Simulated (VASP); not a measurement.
Input of a VASP 6.6.1 run:

INCAR

```
SYSTEM = La8ScGa7O24
ALGO = Normal
EDIFF = 1E-6
ENCUT = 520
GGA = PS
ISIF = 2
ISMEAR = -1
ISYM = 0
LASPH = .True.
LCHARG = .False.
LREAL = Auto
LWAVE = .False.
NBANDS = 193
NELM = 100
PREC = Accurate
SIGMA = 0.05
```

Contents of KPOINTS:

```
Automatic mesh
0
Gamma
  1 1 1
  0.25 0.25 0.25
```

Contents of POSCAR:

```
La8ScGa7O24
1.0
    7.7293080000      0.0000000000      0.0000000000
    0.0000000000      7.7293080000      0.0000000000
    0.0000000000      0.0000000000      7.7293080000
La Sc Ga O
8 1 7 24
Direct
    0.0152800000      0.9950280000      0.0079360000
    0.0083990000      0.9972220000      0.5188320000
    0.9826160000      0.5003330000      0.9882990000
    0.9859560000      0.5015530000      0.4855750000
    0.5150850000      0.9973980000      0.0159460000
    0.5184760000      0.9986950000      0.5133110000
    0.4927310000      0.5018110000      0.9827560000
    0.4858440000      0.5040000000      0.4936470000
    0.2505480000      0.2494970000      0.2507970000
    0.2505470000      0.2495210000      0.7507990000
    0.2505370000      0.7494840000      0.2507810000
    0.2505380000      0.7494960000      0.7507920000
    0.7505370000      0.2494800000      0.2507790000
    0.7505630000      0.2494980000      0.7507910000
    0.7505320000      0.7495090000      0.2507980000
    0.7505640000      0.7495170000      0.7507970000
    0.2860600000      0.2076780000      0.9939970000
    0.2150590000      0.2914030000      0.5076120000
    0.2746440000      0.7943590000      0.0003580000
    0.2264470000      0.7046480000      0.5012350000
    0.7137310000      0.2851850000      0.9993410000
    0.7874630000      0.2138880000      0.5022660000
    0.7263590000      0.7139640000      0.9996340000
    0.7746970000      0.7851110000      0.5019810000
    0.9930540000      0.2928710000      0.2181510000
    0.9997550000      0.2142640000      0.7884430000
    0.9988760000      0.7041950000      0.2262400000
    0.0008090000      0.7841120000      0.7745180000
    0.5080360000      0.2061950000      0.2835080000
    0.5013770000      0.2847220000      0.7131510000
    0.5022070000      0.7948260000      0.2753380000
    0.5002710000      0.7149170000      0.7271050000
    0.2039520000      0.9924940000      0.2834370000
    0.2766930000      0.9984680000      0.7032740000
    0.2971410000      0.5065210000      0.2181300000
    0.2244770000      0.5005470000      0.7984220000
    0.7873810000      0.9982190000      0.2117220000
    0.7143550000      0.9991200000      0.7794990000
    0.7137790000      0.5008080000      0.2899180000
    0.7867710000      0.4999020000      0.7221100000
```

Potentials or basis: VASP PAW PBE potentials, release 64 (La, Sc_sv, Ga_d, O).

Command:

```sh
$ cat potpaw_PBE.64/La/POTCAR potpaw_PBE.64/Sc_sv/POTCAR potpaw_PBE.64/Ga_d/POTCAR potpaw_PBE.64/O/POTCAR > POTCAR
$ mpirun -np 1 vasp_std > vasp.out
```

Estimate the largest force.

0.071 eV/Å.

Predict the pressure.

6.0 GPa.

Forces in eV/Å, atoms in the order of the input:
```
La   0.008  0.031 -0.022
La  -0.021  0.019  0.004
La  -0.013 -0.023  0.030
La   0.037 -0.022  0.004
La  -0.036  0.027 -0.003
La   0.014  0.023 -0.032
La   0.019 -0.022 -0.005
La  -0.011 -0.031  0.022
Sc   0.002  0.001  0.003
Ga   0.003 -0.001  0.003
Ga   0.002 -0.001  0.005
Ga   0.002 -0.003  0.003
Ga   0.004  0.000  0.004
Ga   0.002  0.000  0.005
Ga   0.004 -0.001  0.004
Ga   0.001 -0.003  0.003
O   -0.023 -0.025 -0.052
O    0.021  0.021  0.051
O    0.022 -0.001 -0.044
O   -0.023  0.002  0.041
O    0.005  0.008 -0.006
O   -0.008 -0.009  0.002
O   -0.035  0.001  0.032
O    0.035  0.002 -0.038
O   -0.033 -0.004 -0.028
O   -0.006 -0.014 -0.013
O    0.020 -0.013 -0.021
O   -0.041  0.001  0.031
O    0.037  0.001  0.026
O    0.004  0.017  0.015
O   -0.022  0.012  0.018
O    0.041  0.003 -0.036
O   -0.033 -0.060  0.018
O    0.024 -0.026 -0.016
O    0.035  0.059 -0.020
O   -0.029  0.028  0.012
O    0.022 -0.006 -0.008
O   -0.003 -0.019  0.032
O   -0.027  0.005  0.006
O   -0.002  0.021 -0.031
```

Caveat: the PAW data sets were made with another functional, which shifts forces and pressure a little.

The PBEsol single point behind this (40 atoms in its input) took 32 min (wall time) on one MPI rank of Intel Xeon Platinum 8375C (Ice Lake). The host was shared with other jobs.
